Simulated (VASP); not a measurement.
**AlRu: single point with r2SCAN**

Crystal: AlRu.

```
Al Ru
1.0
     3.11671    0.00000    0.00000
     0.00000    3.11671    0.00000
     0.00000    0.00000    3.11671
Al Ru
1 1
Direct
  0.00000 0.00000 0.00000
  0.50000 0.50000 0.50000
```

This cell differs from its parent crystal: equal strain along all axes, cell held: +4.5 %.

```json
{
 "Program": "VASP 6.6.1",
 "Task": "single point",
 "Functional": "r2SCAN",
 "Potentials or basis": "VASP PAW PBE potentials, release 64 (Al, Ru_pv)",
 "Cutoff": "520 eV",
 "k mesh": "18 × 18 × 18",
 "Occupations": "gaussian, width 0.1 eV",
 "Spin": "no spin polarisation"
}
```

| Property | Result |
| --- | --- |
| Pressure | -21.9 GPa |
| Band gap on the k mesh | zero (an odd number of electrons rules out a gap without spin polarisation) |

Levels at points of the mesh, in eV from the Fermi level:
```
           k point  band 5  band 6  band 7  band 8  band 9  band 10  band 11  band 12  band 13  band 14
(0.00, 0.00, 0.00)   -3.02   -3.02    0.14    0.14    0.14     5.93     5.93     5.93    10.27    10.74
(0.50, 0.00, 0.00)   -5.45   -2.29   -1.43   -1.43    0.35     2.09     7.80    10.27    10.97    10.97
(0.50, 0.50, 0.00)   -2.65   -1.37   -1.37   -1.01   -1.01     1.44     4.88     5.54    10.27    10.44
(0.50, 0.50, 0.50)   -4.22   -4.22    1.52    1.52    2.44     4.06     4.06     4.06     7.85     7.85
```

Wall time 3.4 min on 1 thread of Intel(R) Xeon(R) Platinum 8375C CPU @ 2.90GHz (Ice Lake) (shared host), peak memory 0.22 GiB.

Caveat: the cell differs from its parent crystal (equal strain along all axes, cell held: +4.5 %); the cell stands under tension; the PAW data sets were made with another functional, which shifts forces and pressure a little.
